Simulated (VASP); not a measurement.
# Hf3B in VASP: notebook

Hf3B is run at these levels: PBEsol; tasks: single point.

All numbers are computed with VASP 6.6.1; they aren't measurements. Logs are shortened: lines on timing, memory, paths and dates and some standing lists are left out, and cuts for length are marked.

**1. The cell of the first run**

The cell holds a slab with vacuum, 4 atoms: a = 3.124 Å, b = 3.124 Å, c = 24.102 Å, α = 90.00°, β = 90.00°, γ = 120.00°.

**2. Single point, PBEsol**

Contents of INCAR:

```
SYSTEM = Hf3B
PREC = Accurate
ENCUT = 520
EDIFF = 1E-6
ISMEAR = 0
SIGMA = 0.1
LREAL = .False.
LASPH = .True.
NELM = 60
ALGO = Normal
ISIF = 2
LWAVE = .False.
LCHARG = .False.
LDIPOL = .True.
IDIPOL = 3
DIPOL = 0.5 0.5 0.497
GGA = PS
NBANDS = 24
```

Contents of KPOINTS:

```
regular mesh
0
Gamma
  9 9 1
  0 0 0
```

Contents of POSCAR:

```
Hf3B
1.0
    3.1240671824      0.0000000000      0.0000000000
   -1.5620335912      2.7055215431      0.0000000000
    0.0000000000      0.0000000000     24.1015803460
Hf B
3 1
Direct
    0.6666666667      0.3333333333      0.3526739690
    0.3333333333      0.6666666667      0.4504890559
    0.0000000000      0.0000000000      0.5619951189
    0.3333333333      0.6666666667      0.6245841231
```

Potentials or basis: VASP PAW PBE potentials, release 64 (Hf_pv, B).

On the command line:

```bash
$ cat potpaw_PBE.64/Hf_pv/POTCAR potpaw_PBE.64/B/POTCAR > POTCAR
$ mpirun -np 1 vasp_std > vasp.out
```

OUTCAR:

```text
SYSTEM = Hf3B
   PREC = Accurate
   ENCUT = 520
   EDIFF = 1E-6
   ISMEAR = 0
   LREAL = .False.
   LASPH = .True.
   NELM = 60
   ISIF = 2
   GGA = PS

 ion  position               nearest neighbor table
   1  0.667  0.333  0.353-   2 2.97   2 2.97   2 2.97
   2  0.333  0.667  0.450-   1 2.97   1 2.97   1 2.97   3 3.24   3 3.24   3 3.24
   3  0.000  0.000  0.562-   4 2.35   4 2.35   4 2.35   2 3.24   2 3.24   2 3.24
   4  0.333  0.667  0.625-   3 2.35   3 2.35   3 2.35

  LATTYP: Found a hexagonal cell.
 ALAT       =     3.1240671824
 C/A-ratio  =     7.7148085937

  Lattice vectors:

 A1 = (   3.1240671824,   0.0000000000,   0.0000000000)
 A2 = (  -1.5620335912,   2.7055215431,   0.0000000000)
 A3 = (   0.0000000000,   0.0000000000,  24.1015803460)

Analysis of symmetry for initial positions (statically):
=====================================================================
 Subroutine PRICEL returns:
 Original cell was already a primitive cell.

 Routine SETGRP: Setting up the symmetry group for a
 hexagonal supercell.

 Subroutine GETGRP returns: Found  6 space group operations
 (whereof  6 operations were pure point group operations)
 out of a pool of 24 trial point group operations.

The static configuration has the point symmetry C_3v.

Analysis of symmetry for dynamics (positions and initial velocities):
=====================================================================
 Subroutine PRICEL returns:
 Original cell was already a primitive cell.

 Routine SETGRP: Setting up the symmetry group for a
 hexagonal supercell.

 Subroutine GETGRP returns: Found  6 space group operations
 (whereof  6 operations were pure point group operations)
 out of a pool of 24 trial point group operations.

The dynamic configuration has the point symmetry C_3v.

 Subroutine INISYM returns: Found  6 space group operations
 (whereof  6 operations are pure point group operations),
 and found     1 'primitive' translations

----------------------------------------------------------------------------------------

                                     Primitive cell

  volume of cell :     203.7121

  direct lattice vectors                    reciprocal lattice vectors
     3.124067182  0.000000000  0.000000000     0.320095549  0.184807251  0.000000000
[... 80 lines left out ...]
   NSW    =      0    number of steps for IOM
   IBRION =     -1    ionic relax: 0-MD 1-quasi-New 2-CG
   NFREE  =      0    steps in history (QN), initial steepest desc. (CG)
   ISIF   =      2    stress and relaxation
   ISYM   =      2    0-nonsym 1-usesym 2-fastsym
   POTIM  = 0.5000    time-step for ionic-motion
   TEBEG  =    0.0;   TEEND  =   0.0 temperature during run
   PSTRESS=    0.0 pullay stress
   NELECT =      33.0000    total number of electrons
   NUPDOWN=      -1.0000    fix difference up-down
   EMIN   =  10.00;   EMAX   =-10.00  energy-range for DOS
   EFERMI =   0.00;   METHOD = LEGACY
   ISMEAR =     0;   SIGMA  =   0.10  broadening in eV -4-tet -1-fermi 0-gaus
   EFERMI_NEDOS =   21; number of points for ismear=-14 and -15
   IALGO  =     38    algorithm
   IMIX   =      4    mixing-type and parameters
     AMIX     =   0.40;   BMIX     =  1.00
     AMIX_MAG =   1.60;   BMIX_MAG =  1.00
  volume/ion in A,a.u.               =      50.93       343.68
  Fermi-wavevector in a.u.,A,eV,Ry     =   0.892429  1.686447 10.836090  0.796430
  Thomas-Fermi vector in A             =   2.014377
   LORBIT       =      0    0 simple, 1 ext, 2 COOP (PROOUT), +10 PAW based schemes
   GGA     = PS    functional components
   LHFCALC =     F    Hartree Fock is set to
   AEXX    =    0.0000 exact exchange contribution
   IVDW    =     0    specifies the selected vdW correction
   LEPSILON=     F    determine dielectric tensor
   LRPA    =     F    only Hartree local field effects (RPA)
 non-spin polarized calculation
 Gauss-broadening in eV      SIGMA  =   0.10
  energy-cutoff  :      520.00
  volume of cell :      203.71
 maximum number of plane-waves:      5516
 NGX is ok and might be reduce to    24
   NGX = 11   NGY = 11   NGZ = 89

 dipolmoment           0.000000      0.000000     -0.038403 electrons x Angstroem

 number of electron      32.9999996 magnetization

 dipolmoment           0.000000      0.000000      0.044498 electrons x Angstroem

 Free energy of the ion-electron system (eV)
  ---------------------------------------------------
  ext. energy  EPLUGINS =         0.00000000
  ---------------------------------------------------
  free energy    TOTEN  =       -34.67359194 eV

  energy without entropy =      -34.64888169  energy(sigma->0) =      -34.66123681

 E-fermi :  -1.3462     XC(G=0):  -4.9261

 val. band max:       -1.3916669686   @ k =   0.3333   0.3333   0.0000
 cond. band min:      -1.3323038889   @ k =   0.3333   0.1111   0.0000
 fundamental gap:      0.0593630797
 Fermi energy:        -1.3461707427

 k-point     1 :       0.0000    0.0000    0.0000
  band No.  band energies     occupation
      1     -32.2879      2.00000
      2     -31.6880      2.00000
      3     -31.6018      2.00000
      4     -31.6018      2.00000
      5     -31.3941      2.00000
      6     -31.2823      2.00000
[... 313 lines left out ...]
     23       2.2423      0.00000
     24       2.8238      0.00000

------------------------ aborting loop because EDIFF is reached ----------------------------------------

 vacuum level on the upper side and lower side of the slab       (xc-potential included)         0.247        -0.654

  FORCE on cell =-STRESS in cart. coord.  units (eV):
  Direction    XX          YY          ZZ          XY          YZ          ZX
  --------------------------------------------------------------------------------------
  -------------------------------------------------------------------------------------
  Total       -0.5599511     -0.5599511     -0.0958021      0.0000000      0.0000000     -0.0000000
  in kB       -4.4039642     -4.4039642     -0.7534747      0.0000000      0.0000000     -0.0000000
  external PRESSURE =      -3.1871343 kB  Pullay stress =       0.0000000 kB

 VOLUME and BASIS-vectors are now :
 -----------------------------------------------------------------------------
  energy-cutoff  :      520.00
  volume of cell :      203.71
      direct lattice vectors                 reciprocal lattice vectors
     3.124067182  0.000000000  0.000000000     0.320095549  0.184807251  0.000000000
    -1.562033591  2.705521543  0.000000000     0.000000000  0.369614503  0.000000000
     0.000000000  0.000000000 24.101580346     0.000000000  0.000000000  0.041491055

 POSITION                                       TOTAL-FORCE (eV/Angst)
 -----------------------------------------------------------------------------------
      1.56203      0.90184      8.50000        -0.000000      0.000000      0.042523
     -0.00000      1.80368     10.85750         0.000000     -0.000000     -0.035165
      0.00000      0.00000     13.54497        -0.000000      0.000000     -0.032959
     -0.00000      1.80368     15.05346         0.000000      0.000000      0.025601
 -----------------------------------------------------------------------------------
    total drift:                                0.000000      0.000000      0.000307

  FREE ENERGIE OF THE ION-ELECTRON SYSTEM (eV)
  ---------------------------------------------------
  free  energy   TOTEN  =       -34.6735919388 eV

  energy  without entropy=      -34.6488816903  energy(sigma->0) =      -34.66123681

 vacuum level on the upper side and lower side of the slab         3.869         2.941
```

Run time: 2 min. Hardware: 1 thread of Intel Xeon Platinum 8488C (Sapphire Rapids), shared host; peak memory 0.33 GiB.

What came out:

| Quantity | Value |
| --- | --- |
| Free energy | -34.6736 eV |
| Largest force | 0.043 eV/Å |

Forces in eV/Å, atoms in the order of the input:
```
Hf   0.000  0.000  0.043
Hf   0.000  0.000 -0.035
Hf   0.000  0.000 -0.033
B    0.000  0.000  0.026
```

Caveat: the PAW data sets were made with another functional, which shifts forces and pressure a little; spin-orbit coupling is left out, which moves the levels of the heavy elements.

**3. Single point, PBEsol**

Edit INCAR of step 2 so:

```diff
@@ -9,3 +9,3 @@
 NELM = 60
-ALGO = Normal
+ALGO = Fast
 ISIF = 2
@@ -15,3 +15,3 @@
 IDIPOL = 3
-DIPOL = 0.5 0.5 0.497
+DIPOL = 0.5 0.5 0.498
 GGA = PS
```

KPOINTS is that of step 2.

Contents of POSCAR:

```
Hf3B
1.0
    3.1240671824      0.0000000000      0.0000000000
   -1.5620335912      2.7055215431      0.0000000000
    0.0000000000      0.0000000000     24.1015803460
Hf B
3 1
Direct
    0.6666666666      0.3333333333      0.3526739690
    0.3334983301      0.6669966603      0.4511405227
   -0.0029284806     -0.0058569612      0.5616429686
    0.6633202918      1.3266405837      0.6247260412
```

Potentials or basis: VASP PAW PBE potentials, release 64 (Hf_pv, B).

On the command line:

```bash
$ cat potpaw_PBE.64/Hf_pv/POTCAR potpaw_PBE.64/B/POTCAR > POTCAR
$ mpirun -np 1 vasp_std > vasp.out
```

OUTCAR:

```text
SYSTEM = Hf3B
   PREC = Accurate
   ENCUT = 520
   EDIFF = 1E-6
   ISMEAR = 0
   LREAL = .False.
   LASPH = .True.
   NELM = 60
   ISIF = 2
   GGA = PS

 ion  position               nearest neighbor table
   1  0.667  0.333  0.353-   2 2.98   2 2.98   2 2.98
   2  0.333  0.667  0.451-   1 2.98   1 2.98   1 2.98   3 3.21   3 3.21   3 3.23
   3  0.997  0.994  0.562-   4 2.36   4 2.36   4 2.36   2 3.21   2 3.21   2 3.23
   4  0.663  0.327  0.625-   3 2.36   3 2.36   3 2.36

  LATTYP: Found a hexagonal cell.
 ALAT       =     3.1240671824
[... 854 lines left out ...]
  -------------------------------------------------------------------------------------
  Total       -0.8245956     -0.8628511     -0.0724496      0.0000000      0.0052403      0.0000000
  in kB       -6.4853691     -6.7862455     -0.5698092      0.0000000      0.0412147      0.0000000
  external PRESSURE =      -4.6138079 kB  Pullay stress =       0.0000000 kB

 VOLUME and BASIS-vectors are now :
 -----------------------------------------------------------------------------
  energy-cutoff  :      520.00
  volume of cell :      203.71
      direct lattice vectors                 reciprocal lattice vectors
     3.124067182  0.000000000  0.000000000     0.320095549  0.184807251  0.000000000
    -1.562033591  2.705521543  0.000000000     0.000000000  0.369614503  0.000000000
     0.000000000  0.000000000 24.101580346     0.000000000  0.000000000  0.041491055

 POSITION                                       TOTAL-FORCE (eV/Angst)
 -----------------------------------------------------------------------------------
      1.56203      0.90184      8.50000        -0.000000      0.000148      0.038134
     -0.00000      1.80457     10.87320        -0.000000     -0.002975     -0.031178
      1.56203      2.68968     13.53648         0.000000      0.004195     -0.039340
      1.56203      0.88373     15.05688        -0.000000     -0.001368      0.032384
 -----------------------------------------------------------------------------------
    total drift:                                0.000000     -0.000106      0.000153

  FREE ENERGIE OF THE ION-ELECTRON SYSTEM (eV)
  ---------------------------------------------------
  free  energy   TOTEN  =       -34.6823544561 eV

  energy  without entropy=      -34.6590329076  energy(sigma->0) =      -34.67069368

 vacuum level on the upper side and lower side of the slab         3.930         2.957
```

Wall time 3.3 min (1 thread of Intel Xeon Platinum 8488C (Sapphire Rapids), shared host); peak memory 0.37 GiB.

Results:

```
Free energy   : -34.6824 eV
Largest force : 0.040 eV/Å
```

Forces in eV/Å, atoms in the order of the input:
```
Hf   0.000  0.000  0.038
Hf   0.000 -0.003 -0.031
Hf   0.000  0.004 -0.039
B    0.000 -0.001  0.032
```

Caveat: the PAW data sets were made with another functional, which shifts forces and pressure a little; spin-orbit coupling is left out, which moves the levels of the heavy elements.
